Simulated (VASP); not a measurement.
Here is a VASP 6.6.1 calculation.

INCAR

```
SYSTEM = SrO
PREC = Accurate
ENCUT = 520
EDIFF = 1E-6
ISMEAR = -1
SIGMA = 0.02
LREAL = .FALSE.
LASPH = .TRUE.
NELM = 100
ALGO = Normal
ISIF = 2
LWAVE = .FALSE.
LCHARG = .FALSE.
GGA = PE
NBANDS = 24
```

KPOINTS

```
regular mesh
0
G
  12 12 6
  0 0 0
```

File POSCAR:

```
SrO
1.0
    4.2700252752      0.0000000000      0.0000000000
   -2.1350126376      3.6979503631      0.0000000000
    0.0000000000      0.0000000000      5.1444569814
Sr O
2 2
Direct
    0.3333333333      0.6666666667      0.2500000000
    0.6666666667      0.3333333333      0.7500000000
    0.6666666667      0.3333333333      0.2500000000
    0.3333333333      0.6666666667      0.7500000000
```

Potentials or basis: VASP PAW PBE potentials, release 64 (Sr_sv, O).

The run is started by

```bash
$ cat potpaw_PBE.64/Sr_sv/POTCAR potpaw_PBE.64/O/POTCAR > POTCAR
$ mpirun -np 1 vasp_std > vasp.out
```

Q: What does it give for the pressure?

A: 1.7 GPa.

Q: Predict the band gap on the k mesh.

A: 2.64 eV.

Stress tensor (GPa, compression positive):
```
1.57 0.00 0.00
0.00 1.57 0.00
0.00 0.00 2.02
```

A k mesh can miss the band edges.

The PBE single point behind this (4 atoms in its input) took 44 s on one MPI rank of Intel Xeon 6975P-C (Granite Rapids). The host was shared with other jobs.
